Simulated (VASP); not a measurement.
Wanted: the native input for a VASP 6.6.1 run.

```
Task                   : single point
Functional             : PBE
Potentials or basis    : VASP PAW PBE potentials, release 64 (Co, Sn_d)
Cutoff                 : 520 eV
k mesh                 : 9 × 9 × 8
Occupations            : gaussian, width 0.1 eV
Spin                   : no spin polarisation
Dipole correction      : no
Further INCAR settings : ALGO = Fast; EDIFF = 1e-06; NBANDS = 44
```

The structure of CoSn lies in POSCAR:

```
CoSn
1.0
    5.4004921480      0.0000000000      0.0000000000
   -2.7002460740      4.6769633931      0.0000000000
    0.0000000000      0.0000000000      4.3132109273
Co Sn
3 3
Direct
    0.0000000000      0.5000000000      0.0000000000
    0.5000000000      0.5000000000      0.0000000000
    0.5000000000      0.0000000000      0.0000000000
    0.6666666667      0.3333333333      0.5000000000
    0.3333333333      0.6666666667      0.5000000000
    0.0000000000      0.0000000000      0.0000000000
```

These files were run (other wordings do the same):

INCAR

```
SYSTEM = CoSn
PREC = Accurate
ENCUT = 520
EDIFF = 1E-6
ISMEAR = 0
SIGMA = 0.1
LREAL = .FALSE.
LASPH = .TRUE.
NELM = 100
ALGO = Fast
ISIF = 2
LWAVE = .FALSE.
LCHARG = .FALSE.
GGA = PE
NBANDS = 44
```

KPOINTS

```
regular mesh
0
G
  9 9 8
  0 0 0
```

Potentials or basis: VASP PAW PBE potentials, release 64 (Co, Sn_d).

Run with:

```sh
$ cat potpaw_PBE.64/Co/POTCAR potpaw_PBE.64/Sn_d/POTCAR > POTCAR
$ mpirun -np 1 vasp_std > vasp.out
```

Results of the run:

```json
{
 "Pressure": "-6.5 GPa",
 "Band gap on the k mesh": "zero (an odd number of electrons rules out a gap without spin polarisation)"
}
```

Caveat: the cell stands under tension; spin-orbit coupling is left out, which moves the levels of the heavy elements; the run has no spin polarisation.

Run time: 2.7 min on 1 thread of Intel(R) Xeon(R) 6975P-C (Granite Rapids), with other jobs on the host, peak memory 0.36 GiB.
